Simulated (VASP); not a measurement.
# In2Se3 in VASP: single point with LDA

Aim: the single point of In2Se3 with LDA.

Program: VASP 6.6.1. These are calculated values, not measurements. Logs are shortened: lines on timing, memory, paths and dates and some standing lists are left out, and cuts for length are marked.

**1. The cell of the first run**

The cell holds a slab with vacuum, 5 atoms: a = 4.025 Å, b = 4.025 Å, c = 28.150 Å, α = 90.00°, β = 90.00°, γ = 120.00°.

**2. Single point, LDA**

INCAR

```
PREC = Accurate
ENCUT = 400
EDIFF = 1E-6
ISMEAR = 0
SIGMA = 0.04
LREAL = F
LASPH = T
NELM = 120
ALGO = Normal
ISIF = 2
LWAVE = F
LCHARG = T
LDIPOL = T
IDIPOL = 3
DIPOL = 0.5 0.5 0.616
GGA = CA
LELF = T
LVHAR = T
LVACPOTAV = T
NBANDS = 30
GGA_COMPAT = F
NELMDL = -8
```

KPOINTS

```
Automatic mesh
0
Gamma
  12 12 1
```

POSCAR

```
In2Se3
1.0
    4.0248869597      0.0000000000      0.0000000000
   -2.0124434798      3.4856543544      0.0000000000
    0.0000000000      0.0000000000     28.1500000000
Se In
3 2
Direct
    0.0000000000      0.0000000000      0.4958576283
    0.6666666667      0.3333333333      0.6278220574
    0.0000000000      0.0000000000      0.7314366390
    0.6666666667      0.3333333333      0.5391283823
    0.3333333333      0.6666666667      0.6856041499
```

Potentials or basis: VASP PAW LDA potentials, release 64 (Se, In_d).

Started as:

```
cat potpaw_LDA.64/Se/POTCAR potpaw_LDA.64/In_d/POTCAR > POTCAR
mpirun -np 1 vasp_std > vasp.out
```

OUTCAR:

```text
PREC = Accurate
   ENCUT = 400
   EDIFF = 1E-6
   ISMEAR = 0
   LREAL = F
   LASPH = T
   NELM = 120
   ISIF = 2
   GGA = CA
   NELMDL = -8

 ion  position               nearest neighbor table
   1  0.000  0.000  0.496-   4 2.62   4 2.62   4 2.62
   2  0.667  0.333  0.628-   4 2.50   5 2.84   5 2.84   5 2.84
   3  0.000  0.000  0.731-   5 2.66   5 2.66   5 2.66
   4  0.667  0.333  0.539-   2 2.50   1 2.62   1 2.62   1 2.62
   5  0.333  0.667  0.686-   3 2.66   3 2.66   3 2.66   2 2.84   2 2.84   2 2.84

  LATTYP: Found a hexagonal cell.
 ALAT       =     4.0248869597
 C/A-ratio  =     6.9939852428

  Lattice vectors:

 A1 = (   4.0248869597,   0.0000000000,   0.0000000000)
 A2 = (  -2.0124434798,   3.4856543544,   0.0000000000)
 A3 = (   0.0000000000,   0.0000000000,  28.1500000000)

Analysis of symmetry for initial positions (statically):
=====================================================================
 Subroutine PRICEL returns:
 Original cell was already a primitive cell.

 Routine SETGRP: Setting up the symmetry group for a
 hexagonal supercell.

 Subroutine GETGRP returns: Found  6 space group operations
 (whereof  6 operations were pure point group operations)
 out of a pool of 24 trial point group operations.

The static configuration has the point symmetry C_3v.

Analysis of symmetry for dynamics (positions and initial velocities):
=====================================================================
 Subroutine PRICEL returns:
 Original cell was already a primitive cell.

 Routine SETGRP: Setting up the symmetry group for a
 hexagonal supercell.

 Subroutine GETGRP returns: Found  6 space group operations
 (whereof  6 operations were pure point group operations)
 out of a pool of 24 trial point group operations.

The dynamic configuration has the point symmetry C_3v.

 Subroutine INISYM returns: Found  6 space group operations
 (whereof  6 operations are pure point group operations),
 and found     1 'primitive' translations

----------------------------------------------------------------------------------------

                                     Primitive cell

  volume of cell :     394.9266

  direct lattice vectors                    reciprocal lattice vectors
     4.024886960  0.000000000  0.000000000     0.248454183  0.143445089  0.000000000
    -2.012443480  3.485654354  0.000000000     0.000000000  0.286890179  0.000000000
     0.000000000  0.000000000 28.150000000     0.000000000  0.000000000  0.035523979

  length of vectors
     4.024886960  4.024886960 28.150000000     0.286890179  0.286890179  0.035523979

  position of ions in fractional coordinates (direct lattice)
     0.000000000  0.000000000  0.495857628
     0.666666667  0.333333333  0.627822057
     0.000000000  0.000000000  0.731436639
     0.666666667  0.333333333  0.539128382
     0.333333333  0.666666667  0.685604150

  ion indices of the primitive-cell ions
   primitive index   ion index
                 1           1
                 2           2
                 3           3
                 4           4
                 5           5

----------------------------------------------------------------------------------------

 KPOINTS: Automatic mesh

Automatic generation of k-mesh.
 Grid dimensions read from file:
 generate k-points for:   12   12    1

 Generating k-lattice:

  Cartesian coordinates                     Fractional coordinates (reciprocal lattice)
     0.020704515  0.011953757  0.000000000     0.083333333  0.000000000  0.000000000
     0.000000000  0.023907515  0.000000000     0.000000000  0.083333333  0.000000000
     0.000000000  0.000000000  0.035523979     0.000000000  0.000000000  1.000000000

  Length of vectors
     0.023907515  0.023907515  0.035523979

  Shift w.r.t. Gamma in fractional coordinates (k-lattice)
     0.000000000  0.000000000  0.000000000

 Subroutine IBZKPT returns following result:
 ===========================================

 Found     19 irreducible k-points:

 Following reciprocal coordinates:
            Coordinates               Weight
  0.000000  0.000000  0.000000      1.000000
  0.083333 -0.000000  0.000000      6.000000
  0.166667 -0.000000  0.000000      6.000000
  0.250000 -0.000000  0.000000      6.000000
  0.333333 -0.000000  0.000000      6.000000
  0.416667 -0.000000  0.000000      6.000000
[... 11 lines left out ...]
  0.333333  0.250000  0.000000     12.000000
  0.333333  0.333333  0.000000      2.000000
   k-points           NKPTS =     19   k-points in BZ     NKDIM =     19   number of bands    NBANDS=     30
   number of dos      NEDOS =    301   number of ions     NIONS =      5
   total plane-waves  NPLWV = 150528
   dimension x,y,z NGX =    28 NGY =   28 NGZ =  192
   dimension x,y,z NGXF=    56 NGYF=   56 NGZF=  384
   ions per type =               3   2
   NGX,Y,Z   is equivalent  to a cutoff of  11.57, 11.57, 11.34 a.u.
   NGXF,Y,Z  is equivalent  to a cutoff of  23.13, 23.13, 22.68 a.u.
 SYSTEM =  unknown system
   PREC   = accura    normal or accurate (medium, high low for compatibility)
   ISTART =      0    job   : 0-new  1-cont  2-samecut
   ICHARG =      2    charge: 1-file 2-atom 10-const
   ISPIN  =      1    spin polarized calculation?
   LNONCOLLINEAR =      F non collinear calculations
   LSORBIT =      F    spin-orbit coupling
   LASPH  =      T    aspherical Exc in radial PAW
   ENCUT  =  400.0 eV  29.40 Ry    5.42 a.u.   6.56  6.56 45.91*2*pi/ulx,y,z
   NELM   =    120;   NELMIN=  2; NELMDL= -8     # of ELM steps
   EDIFF  = 0.1E-05   stopping-criterion for ELM
   LREAL  =      F    real-space projection
   EDIFFG = 0.1E-04   stopping-criterion for IOM
   NSW    =      0    number of steps for IOM
   IBRION =     -1    ionic relax: 0-MD 1-quasi-New 2-CG
   NFREE  =      0    steps in history (QN), initial steepest desc. (CG)
   ISIF   =      2    stress and relaxation
   ISYM   =      2    0-nonsym 1-usesym 2-fastsym
   POTIM  = 0.5000    time-step for ionic-motion
   TEBEG  =    0.0;   TEEND  =   0.0 temperature during run
   PSTRESS=    0.0 pullay stress
   NELECT =      44.0000    total number of electrons
   NUPDOWN=      -1.0000    fix difference up-down
   EMIN   =  10.00;   EMAX   =-10.00  energy-range for DOS
   EFERMI =   0.00;   METHOD = LEGACY
   ISMEAR =     0;   SIGMA  =   0.04  broadening in eV -4-tet -1-fermi 0-gaus
   EFERMI_NEDOS =   21; number of points for ismear=-14 and -15
   IALGO  =     38    algorithm
   IMIX   =      4    mixing-type and parameters
     AMIX     =   0.40;   BMIX     =  1.00
     AMIX_MAG =   1.60;   BMIX_MAG =  1.00
  volume/ion in A,a.u.               =      78.99       533.02
  Fermi-wavevector in a.u.,A,eV,Ry     =   0.787747  1.488627  8.443038  0.620546
  Thomas-Fermi vector in A             =   1.892550
   LORBIT       =      0    0 simple, 1 ext, 2 COOP (PROOUT), +10 PAW based schemes
   GGA     = CA    functional components
   LHFCALC =     F    Hartree Fock is set to
   AEXX    =    0.0000 exact exchange contribution
   IVDW    =     0    specifies the selected vdW correction
   LEPSILON=     F    determine dielectric tensor
   LRPA    =     F    only Hartree local field effects (RPA)
 non-spin polarized calculation
 Gauss-broadening in eV      SIGMA  =   0.04
  energy-cutoff  :      400.00
  volume of cell :      394.93
 maximum number of plane-waves:      7261
 NGX is ok and might be reduce to    28
   NGX = 13   NGY = 13   NGZ = 91

 dipolmoment           0.000000      0.000000     -0.000002 electrons x Angstroem

 number of electron      43.9999985 magnetization

 dipolmoment           0.000000      0.000000      0.097132 electrons x Angstroem

 Free energy of the ion-electron system (eV)
  ---------------------------------------------------
  ext. energy  EPLUGINS =         0.00000000
  ---------------------------------------------------
  free energy    TOTEN  =       -21.13773885 eV

  energy without entropy =      -21.13773885  energy(sigma->0) =      -21.13773885

 E-fermi :  -2.4282     XC(G=0):  -3.6196

 val. band max:       -2.6376545619   @ k =   0.1667  -0.0000   0.0000
 cond. band min:      -1.9069725145   @ k =   0.0000   0.0000   0.0000
 fundamental gap:      0.7306820474
 Fermi energy:        -2.4282070989

 k-point     1 :       0.0000    0.0000    0.0000
  band No.  band energies     occupation
      1     -17.4384      2.00000
      2     -17.2512      2.00000
      3     -17.2512      2.00000
      4     -17.1285      2.00000
      5     -17.1285      2.00000
      6     -16.4028      2.00000
[... 22 lines left out ...]
     29       2.5359      0.00000
     30       3.0058      0.00000

 k-point     2 :       0.0833   -0.0000    0.0000
  band No.  band energies     occupation
      1     -17.4406      2.00000
      2     -17.2767      2.00000
      3     -17.2469      2.00000
      4     -17.1337      2.00000
      5     -17.1281      2.00000
      6     -16.4391      2.00000
[... 22 lines left out ...]
     29       2.4750      0.00000
     30       2.9803      0.00000

 k-point     3 :       0.1667   -0.0000    0.0000
  band No.  band energies     occupation
      1     -17.4564      2.00000
      2     -17.3262      2.00000
      3     -17.2359      2.00000
      4     -17.1426      2.00000
      5     -17.1263      2.00000
      6     -16.5150      2.00000
[... 22 lines left out ...]
     29       2.6763      0.00000
     30       3.2372      0.00000

 k-point     4 :       0.2500   -0.0000    0.0000
  band No.  band energies     occupation
      1     -17.5014      2.00000
      2     -17.3522      2.00000
      3     -17.2227      2.00000
      4     -17.1510      2.00000
      5     -17.1218      2.00000
      6     -16.6040      2.00000
[... 451 lines left out ...]
     29       4.1127      0.00000
     30       4.2400      0.00000

 k-point    18 :       0.3333    0.2500    0.0000
  band No.  band energies     occupation
      1     -17.6102      2.00000
      2     -17.3512      2.00000
      3     -17.2175      2.00000
      4     -17.1460      2.00000
      5     -17.1232      2.00000
      6     -16.6811      2.00000
[... 22 lines left out ...]
     29       4.2211      0.00000
     30       4.5151      0.00000

 k-point    19 :       0.3333    0.3333    0.0000
  band No.  band energies     occupation
      1     -17.6140      2.00000
      2     -17.3503      2.00000
      3     -17.2194      2.00000
      4     -17.1362      2.00000
      5     -17.1327      2.00000
      6     -16.6637      2.00000
[... 22 lines left out ...]
     29       4.5953      0.00000
     30       4.8350      0.00000

------------------------ aborting loop because EDIFF is reached ----------------------------------------

  FORCE on cell =-STRESS in cart. coord.  units (eV):
  Direction    XX          YY          ZZ          XY          YZ          ZX
  --------------------------------------------------------------------------------------
  -------------------------------------------------------------------------------------
  Total       -0.8854897     -0.8854897      0.0646226     -0.0000000      0.0000000     -0.0000000
  in kB       -3.5923423     -3.5923423      0.2621672     -0.0000000      0.0000000     -0.0000000
  external PRESSURE =      -2.3075058 kB  Pullay stress =       0.0000000 kB

 VOLUME and BASIS-vectors are now :
 -----------------------------------------------------------------------------
  energy-cutoff  :      400.00
  volume of cell :      394.93
      direct lattice vectors                 reciprocal lattice vectors
     4.024886960  0.000000000  0.000000000     0.248454183  0.143445089  0.000000000
    -2.012443480  3.485654354  0.000000000     0.000000000  0.286890179  0.000000000
     0.000000000  0.000000000 28.150000000     0.000000000  0.000000000  0.035523979

 POSITION                                       TOTAL-FORCE (eV/Angst)
 -----------------------------------------------------------------------------------
      0.00000      0.00000     13.95839        -0.000000     -0.000000     -0.003156
      2.01244      1.16188     17.67319        -0.000000      0.000000     -0.005316
      0.00000      0.00000     20.58994        -0.000000     -0.000000      0.021091
      2.01244      1.16188     15.17646         0.000000     -0.000000     -0.015976
     -0.00000      2.32377     19.29976        -0.000000     -0.000000      0.003356
 -----------------------------------------------------------------------------------
    total drift:                                0.000000      0.000000      0.000393

  FREE ENERGIE OF THE ION-ELECTRON SYSTEM (eV)
  ---------------------------------------------------
  free  energy   TOTEN  =       -21.1377388543 eV

  energy  without entropy=      -21.1377388543  energy(sigma->0) =      -21.13773885

 vacuum level on the upper side and lower side of the slab         3.923         2.671
```

Run time: 5.7 min. Hardware: 1 thread of Intel Xeon (Emerald Rapids), shared host; peak memory 0.37 GiB.

Results:

```
Free energy            : -21.1377 eV
Largest force          : 0.021 eV/Å
Band gap on the k mesh : 0.73 eV (least direct gap 0.84 eV)
```

Forces in eV/Å, atoms in the order of the input:
```
Se   0.000  0.000 -0.003
Se   0.000  0.000 -0.005
Se   0.000  0.000  0.021
In   0.000  0.000 -0.016
In   0.000  0.000  0.003
```

Caveat: semilocal functionals underestimate gaps, and a narrow one can read as zero; spin-orbit coupling is left out, which moves the levels of the heavy elements.
